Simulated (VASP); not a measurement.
# Ga12O19 (a cell with a defect) in VASP: further runs

Ga12O19 (a cell with a defect) is run at these levels: PBE; tasks: relaxation of the atoms.

All numbers are computed with VASP 6.6.1; they aren't measurements. Logs are shortened: lines on timing, memory, paths and dates and some standing lists are left out, and cuts for length are marked.

## Step 1: The cell of the first run

The cell holds a defect, 31 atoms: a = 9.250 Å, b = 5.877 Å, c = 6.416 Å, α = 103.29°, β = 103.90°, γ = 90.00°.

## Step 2: Relaxation of the atoms, PBE

INCAR reads:

```
PREC = Accurate
ENCUT = 520
EDIFF = 1E-7
ISMEAR = -1
SIGMA = 0.01
LREAL = Auto
LASPH = T
NELM = 120
ALGO = Normal
ISIF = 2
LWAVE = F
LCHARG = F
GGA = PE
IBRION = 2
NSW = 90
EDIFFG = -0.02
NELECT = 272.0
GGA_COMPAT = F
NELMIN = 4
ISYM = -1
```

KPOINTS reads:

```
explicit points
1
Reciprocal
  0.25000000   0.25000000   0.25000000 1
```

POSCAR reads:

```
Ga12O19
1.0
    0.0000000000      9.2496621800      0.0000000000
   -1.3977182400      0.0000000000      5.7085775500
    6.2279771500     -1.5416103600      0.0067278600
Ga O
12 19
Direct
    0.1138363500      0.6858077300      0.6830181200
    0.2194969800      0.3141922700      0.3169818800
    0.3033638300      0.2052623200      0.8201829700
    0.0299695100      0.7947376800      0.1798170300
    0.4471696900      0.6858077300      0.6830181200
    0.5528303100      0.3141922700      0.3169818800
    0.6366971600      0.2052623200      0.8201829700
    0.3633028400      0.7947376800      0.1798170300
    0.7805030200      0.6858077300      0.6830181200
    0.8861636500      0.3141922700      0.3169818800
    0.9700304900      0.2052623200      0.8201829700
    0.6966361700      0.7947376800      0.1798170300
    0.1680000300      0.7433109700      0.0080001600
    0.1653333100      0.2566890300      0.9919998400
    0.2754359000      0.4356700600      0.6526153800
    0.0578974400      0.5643299400      0.3473846200
    0.0544983700      0.1091575800      0.3269902200
    0.2788349600      0.8908424200      0.6730097800
    0.5013333600      0.7433109700      0.0080001600
    0.4986666400      0.2566890300      0.9919998400
    0.6087692300      0.4356700600      0.6526153800
    0.3912307700      0.5643299400      0.3473846200
    0.3878317000      0.1091575800      0.3269902200
    0.6121683000      0.8908424200      0.6730097800
    0.8346666900      0.7433109700      0.0080001600
    0.8319999700      0.2566890300      0.9919998400
    0.9421025600      0.4356700600      0.6526153800
    0.7245641000      0.5643299400      0.3473846200
    0.7211650400      0.1091575800      0.3269902200
    0.9455016300      0.8908424200      0.6730097800
    0.8940210000      0.9181060000      0.3641240000
```

Potentials or basis: VASP PAW PBE potentials, release 64 (Ga_d, O).

Launch:

```bash
$ cat potpaw_PBE.64/Ga_d/POTCAR potpaw_PBE.64/O/POTCAR > POTCAR
$ mpirun -np 1 vasp_std > vasp.out
```

OUTCAR:

```text
PREC = Accurate
   ENCUT = 520
   EDIFF = 1E-7
   ISMEAR = -1
   LREAL = Auto
   LASPH = T
   NELM = 120
   ISIF = 2
   GGA = PE
   IBRION = 2
   NSW = 90
   EDIFFG = -0.02
   NELECT = 272.0
   NELMIN = 4
   ISYM = -1

 ion  position               nearest neighbor table
   1  0.114  0.686  0.683-  30 1.97  18 1.97  13 1.97  16 2.04  27 2.11  15 2.11
   2  0.219  0.314  0.317-  23 1.97  17 1.97  14 1.97  15 2.04  16 2.11  22 2.11
   3  0.303  0.205  0.820-  18 1.86  14 1.86  20 1.86  15 1.90
   4  0.030  0.795  0.180-  17 1.86  13 1.86  25 1.86  16 1.90  31 1.96
   5  0.447  0.686  0.683-  24 1.97  18 1.97  19 1.97  22 2.04  21 2.11  15 2.11
   6  0.553  0.314  0.317-  23 1.97  29 1.97  20 1.97  21 2.04  22 2.11  28 2.11
   7  0.637  0.205  0.820-  24 1.86  20 1.86  26 1.86  21 1.90
   8  0.363  0.795  0.180-  23 1.86  19 1.86  13 1.86  22 1.90
   9  0.781  0.686  0.683-  24 1.97  30 1.97  25 1.97  28 2.04  27 2.11  21 2.11
  10  0.886  0.314  0.317-  17 1.97  29 1.97  26 1.97  27 2.04  16 2.11  28 2.11  31 2.41
  11  0.970  0.205  0.820-  30 1.86  26 1.86  14 1.86  27 1.90
  12  0.697  0.795  0.180-  29 1.86  25 1.86  19 1.86  28 1.90  31 1.96
  13  0.168  0.743  0.008-   4 1.86   8 1.86   1 1.97
  14  0.165  0.257  0.992-   3 1.86  11 1.86   2 1.97
  15  0.275  0.436  0.653-   3 1.90   2 2.04   5 2.11   1 2.11
  16  0.058  0.564  0.347-   4 1.90   1 2.04   2 2.11  10 2.11
  17  0.054  0.109  0.327-   4 1.86  31 1.95  10 1.97   2 1.97
  18  0.279  0.891  0.673-   3 1.86   1 1.97   5 1.97
  19  0.501  0.743  0.008-   8 1.86  12 1.86   5 1.97
  20  0.499  0.257  0.992-   7 1.86   3 1.86   6 1.97
  21  0.609  0.436  0.653-   7 1.90   6 2.04   5 2.11   9 2.11
  22  0.391  0.564  0.347-   8 1.90   5 2.04   6 2.11   2 2.11
  23  0.388  0.109  0.327-   8 1.86   2 1.97   6 1.97
  24  0.612  0.891  0.673-   7 1.86   9 1.97   5 1.97
  25  0.835  0.743  0.008-  12 1.86   4 1.86   9 1.97
  26  0.832  0.257  0.992-  11 1.86   7 1.86  10 1.97
  27  0.942  0.436  0.653-  11 1.90  10 2.04   9 2.11   1 2.11
  28  0.725  0.564  0.347-  12 1.90   9 2.04   6 2.11  10 2.11
  29  0.721  0.109  0.327-  12 1.86  31 1.95  10 1.97   6 1.97
  30  0.946  0.891  0.673-  11 1.86   1 1.97   9 1.97  31 1.97
  31  0.894  0.918  0.364-  17 1.95  29 1.95   4 1.96  12 1.96  30 1.97  10 2.41

IMPORTANT INFORMATION: All symmetrisations will be switched off!
NOSYMM: (Re-)initialisation of all symmetry stuff for point group C_1.

----------------------------------------------------------------------------------------

                                     Primitive cell

  volume of cell :     328.9392

  direct lattice vectors                    reciprocal lattice vectors
     0.000000000  9.249662180  0.000000000     0.026753887  0.108112056  0.006550563
    -1.397718240  0.000000000  5.708577550    -0.000189185  0.000000000  0.175128666
     6.227977150 -1.541610360  0.006727860     0.160523321  0.000000000  0.039303377

  length of vectors
     9.249662180  5.877199497  6.415941641     0.111565663  0.175128768  0.165264914

  position of ions in fractional coordinates (direct lattice)
     0.113836350  0.685807730  0.683018120
     0.219496980  0.314192270  0.316981880
     0.303363830  0.205262320  0.820182970
     0.029969510  0.794737680  0.179817030
     0.447169690  0.685807730  0.683018120
     0.552830310  0.314192270  0.316981880
[... 23 lines left out ...]
     0.945501630  0.890842420  0.673009780
     0.894021000  0.918106000  0.364124000

  ion indices of the primitive-cell ions
   primitive index   ion index
                 1           1
                 2           2
                 3           3
                 4           4
                 5           5
                 6           6
[... 23 lines left out ...]
                30          30
                31          31

----------------------------------------------------------------------------------------

 KPOINTS: explicit points

Read explicit list of k-points.

 Found      1 k-points:

 Following reciprocal coordinates:
            Coordinates               Weight
  0.250000  0.250000  0.250000      1.000000
   k-points           NKPTS =      1   k-points in BZ     NKDIM =      1   number of bands    NBANDS=    163
   number of dos      NEDOS =    301   number of ions     NIONS =     31
   total plane-waves  NPLWV = 161280
   dimension x,y,z NGX =    70 NGY =   48 NGZ =   48
   dimension x,y,z NGXF=   140 NGYF=   96 NGZF=   96
   ions per type =              12  19
   NGX,Y,Z   is equivalent  to a cutoff of  12.58, 13.58, 12.44 a.u.
   NGXF,Y,Z  is equivalent  to a cutoff of  25.16, 27.16, 24.87 a.u.
 SYSTEM =  unknown system
   PREC   = accura    normal or accurate (medium, high low for compatibility)
   ISTART =      0    job   : 0-new  1-cont  2-samecut
   ICHARG =      2    charge: 1-file 2-atom 10-const
   ISPIN  =      1    spin polarized calculation?
   LNONCOLLINEAR =      F non collinear calculations
   LSORBIT =      F    spin-orbit coupling
   LASPH  =      T    aspherical Exc in radial PAW
   ENCUT  =  520.0 eV  38.22 Ry    6.18 a.u.  17.20 10.93 11.93*2*pi/ulx,y,z
   NELM   =    120;   NELMIN=  4; NELMDL= -5     # of ELM steps
   EDIFF  = 0.1E-06   stopping-criterion for ELM
   LREAL  =      T    real-space projection
   EDIFFG = -.2E-01   stopping-criterion for IOM
   NSW    =     90    number of steps for IOM
   IBRION =      2    ionic relax: 0-MD 1-quasi-New 2-CG
   NFREE  =      1    steps in history (QN), initial steepest desc. (CG)
   ISIF   =      2    stress and relaxation
   ISYM   =     -1    0-nonsym 1-usesym 2-fastsym
   POTIM  = 0.5000    time-step for ionic-motion
   TEBEG  =    0.0;   TEEND  =   0.0 temperature during run
   PSTRESS=    0.0 pullay stress
   NELECT =     272.0000    total number of electrons
   NUPDOWN=      -1.0000    fix difference up-down
   EMIN   =  10.00;   EMAX   =-10.00  energy-range for DOS
   EFERMI =   0.00;   METHOD = LEGACY
   ISMEAR =    -1;   SIGMA  =   0.01  broadening in eV -4-tet -1-fermi 0-gaus
   EFERMI_NEDOS =   21; number of points for ismear=-14 and -15
   IALGO  =     38    algorithm
   IMIX   =      4    mixing-type and parameters
     AMIX     =   0.40;   BMIX     =  1.00
     AMIX_MAG =   1.60;   BMIX_MAG =  1.00
  volume/ion in A,a.u.               =      10.61        71.61
  Fermi-wavevector in a.u.,A,eV,Ry     =   1.536594  2.903742 32.125021  2.361122
  Thomas-Fermi vector in A             =   2.643221
   LORBIT       =      0    0 simple, 1 ext, 2 COOP (PROOUT), +10 PAW based schemes
   GGA     = PE    functional components
   LHFCALC =     F    Hartree Fock is set to
   AEXX    =    0.0000 exact exchange contribution
   IVDW    =     0    specifies the selected vdW correction
   LEPSILON=     F    determine dielectric tensor
   LRPA    =     F    only Hartree local field effects (RPA)
 conjugate gradient relaxation of ions
 non-spin polarized calculation
  energy-cutoff  :      520.00
  volume of cell :      328.94
 maximum number of plane-waves:      8866
 NGX is ok and might be reduce to    70

--------------------------------------- Ionic step        1  -------------------------------------------

 number of electron     271.9999963 magnetization

 Free energy of the ion-electron system (eV)
  ---------------------------------------------------
  ext. energy  EPLUGINS =         0.00000000
  ---------------------------------------------------
  free energy    TOTEN  =      -165.67307756 eV

  energy without entropy =     -165.67307731  energy(sigma->0) =     -165.67307744

------------------------ aborting loop because EDIFF is reached ----------------------------------------

  FORCE on cell =-STRESS in cart. coord.  units (eV):
  Direction    XX          YY          ZZ          XY          YZ          ZX
  --------------------------------------------------------------------------------------
  -------------------------------------------------------------------------------------
  Total       43.8968012     40.9959840     40.5924628      0.7490750      0.7406149     -1.8983613
  in kB      213.8099021    199.6807758    197.7153291      3.6485496      3.6073428     -9.2464244
  external PRESSURE =     203.7353357 kB  Pullay stress =       0.0000000 kB
[... 176 lines left out ...]
  FREE ENERGIE OF THE ION-ELECTRON SYSTEM (eV)
  ---------------------------------------------------
  free  energy   TOTEN  =      -168.8513786586 eV

  energy  without entropy=     -168.8513786586  energy(sigma->0) =     -168.85137866

[... ionic steps 4 to 31 ...]

--------------------------------------- Ionic step       32  -------------------------------------------

 number of electron     272.0000043 magnetization

------------------------ aborting loop because EDIFF is reached ----------------------------------------

  FORCE on cell =-STRESS in cart. coord.  units (eV):
  Direction    XX          YY          ZZ          XY          YZ          ZX
  --------------------------------------------------------------------------------------
  -------------------------------------------------------------------------------------
  Total       33.4660642     39.9930729     37.7671318      0.3610391      0.2061718     -2.9512310
  in kB      163.0044948    194.7958567    183.9538763      1.7585276      1.0042093    -14.3746789
  external PRESSURE =     180.5847426 kB  Pullay stress =       0.0000000 kB
[... 115 lines left out ...]
  energy  without entropy=     -171.1685588978  energy(sigma->0) =     -171.16855890

--------------------------------------- Ionic step       34  -------------------------------------------

 number of electron     272.0000044 magnetization

 Free energy of the ion-electron system (eV)
  ---------------------------------------------------
  ext. energy  EPLUGINS =         0.00000000
  ---------------------------------------------------
  free energy    TOTEN  =      -171.16872564 eV

  energy without entropy =     -171.16872564  energy(sigma->0) =     -171.16872564

 E-fermi :   4.8511     XC(G=0): -11.5816

 val. band max:        4.5662264851   @ k =   0.2500   0.2500   0.2500
 cond. band min:       7.8606914664   @ k =   0.2500   0.2500   0.2500
 fundamental gap:      3.2944649814
 Fermi energy:         4.8511313008

 k-point     1 :       0.2500    0.2500    0.2500
  band No.  band energies     occupation
      1     -14.9231      2.00000
      2     -14.6139      2.00000
      3     -14.5047      2.00000
      4     -14.1577      2.00000
      5     -14.0970      2.00000
      6     -14.0489      2.00000
[... 140 lines left out ...]
    147      11.1168      0.00000
    148      11.3970      0.00000
 [bands above 148 left out]

------------------------ aborting loop because EDIFF is reached ----------------------------------------

  FORCE on cell =-STRESS in cart. coord.  units (eV):
  Direction    XX          YY          ZZ          XY          YZ          ZX
  --------------------------------------------------------------------------------------
  -------------------------------------------------------------------------------------
  Total       33.4339089     39.9447153     37.7729866      0.3494493      0.1950214     -2.9467806
  in kB      162.8478749    194.5603193    183.9823937      1.7020768      0.9498987    -14.3530019
  external PRESSURE =     180.4635293 kB  Pullay stress =       0.0000000 kB
[... 46 lines left out ...]
  FREE ENERGIE OF THE ION-ELECTRON SYSTEM (eV)
  ---------------------------------------------------
  free  energy   TOTEN  =      -171.1687256400 eV

  energy  without entropy=     -171.1687256400  energy(sigma->0) =     -171.16872564

 reached required accuracy - stopping structural energy minimisation
```

Wall time 85 min (1 thread of Intel Xeon Platinum 8259CL at 2.50GHz (Skylake/Cascade Lake), shared host); peak memory 0.44 GiB.

Results:

```yaml
Free_energy: -171.1687 eV
Energy_gained_by_relaxing: 177.3 meV/atom
Ionic_steps: 34
Largest_force_after_relaxing: 0.018 eV/Å
```

Forces in eV/Å, atoms in the order of the input:
```
Ga  -0.007  0.000  0.002
Ga   0.000 -0.012  0.000
Ga  -0.003 -0.005  0.000
Ga  -0.002  0.001 -0.004
Ga   0.008 -0.001  0.000
Ga   0.003 -0.002  0.012
Ga  -0.002  0.006  0.001
Ga  -0.002 -0.008 -0.003
Ga   0.012  0.000  0.004
Ga  -0.004  0.007 -0.007
Ga  -0.002 -0.017  0.000
Ga  -0.004  0.008 -0.002
O    0.000  0.007  0.006
O   -0.002  0.017 -0.006
O    0.002  0.006  0.001
O   -0.003  0.002 -0.010
O   -0.003  0.005  0.001
O   -0.001  0.003  0.001
O    0.002 -0.005 -0.004
O    0.013 -0.006  0.004
O    0.002  0.001  0.004
O   -0.005  0.005  0.006
O    0.000  0.011  0.002
O   -0.013 -0.008 -0.002
O    0.007  0.001  0.000
O   -0.005  0.000 -0.005
O    0.000 -0.001  0.004
O   -0.008 -0.004  0.004
O    0.014  0.004 -0.005
O    0.001 -0.005 -0.008
O    0.001 -0.012  0.002
```

The path:
```csv
step,energy change (eV),largest force (eV/Å),pressure (GPa)
1,0.0000,6.9929,20.37
2,-1.8841,10.1438,22.18
3,-3.1783,3.4920,19.32
4,-4.0375,2.8374,19.18
5,-4.0928,2.0321,18.99
6,-4.6155,1.2667,17.51
7,-4.6173,1.2998,17.46
8,-4.9184,1.0306,17.33
9,-4.9189,1.1036,17.35
10,-5.1454,0.7137,17.27
11,-5.1518,0.8203,17.30
12,-5.2888,0.6021,17.43
13,-5.3004,0.7204,17.53
14,-5.3741,0.8739,17.79
15,-5.3748,0.7373,17.76
16,-5.4384,0.3276,17.87
17,-5.4389,0.3207,17.89
18,-5.4661,0.1904,18.04
19,-5.4666,0.2328,18.06
20,-5.4800,0.1491,18.12
21,-5.4807,0.2456,18.13
22,-5.4883,0.1333,18.12
23,-5.4884,0.1421,18.12
24,-5.4926,0.0933,18.07
25,-5.4926,0.0991,18.07
26,-5.4940,0.0665,18.06
27,-5.4940,0.0675,18.06
28,-5.4947,0.0529,18.06
29,-5.4947,0.0459,18.06
30,-5.4952,0.0332,18.06
31,-5.4952,0.0405,18.06
32,-5.4955,0.0238,18.06
33,-5.4955,0.0246,18.06
34,-5.4956,0.0180,18.05
```

Final structure:
```
Ga O
1.0
     0.00000    9.24966    0.00000
    -1.39772    0.00000    5.70858
     6.22798   -1.54161    0.00673
Ga O
12 19
Direct
  0.11368 0.68035 0.67664
  0.22474 0.34464 0.30244
  0.30334 0.21247 0.80093
  0.02009 0.79023 0.17378
  0.45026 0.69478 0.69379
  0.54427 0.33898 0.31355
  0.63877 0.21833 0.83376
  0.36269 0.81446 0.17587
  0.77452 0.68305 0.67722
  0.89226 0.22321 0.33144
  0.97236 0.19856 0.83676
  0.70824 0.79728 0.19353
  0.17187 0.72838 0.00585
  0.17107 0.26919 0.97518
  0.27989 0.44867 0.64985
  0.07641 0.57023 0.35152
  0.08209 0.11728 0.28015
  0.28022 0.89678 0.67410
  0.50452 0.75237 0.01273
  0.49144 0.27395 0.98508
  0.59765 0.43711 0.65695
  0.39239 0.58594 0.34870
  0.38564 0.12610 0.32421
  0.61073 0.90476 0.68139
  0.82266 0.68373 0.97950
  0.83280 0.23855 0.00669
  0.94225 0.40289 0.63895
  0.70356 0.57606 0.36213
  0.68614 0.12377 0.29935
  0.95771 0.87588 0.74992
  0.89978 0.91014 0.37218
```

Levels at points of the mesh, in eV from the Fermi level:
```
           k point  band 133  band 134  band 135  band 136  band 137  band 138  band 139  band 140
(0.25, 0.25, 0.25)     -1.17     -0.80     -0.57     -0.28      3.01      3.70      4.35      4.59
```

Caveat: the cell carries a net charge on a neutralising background, which shifts energy and pressure; the cell is charged against a uniform background, so pressure and absolute levels hang on convention.

(Part 1 of 2 ends here.)
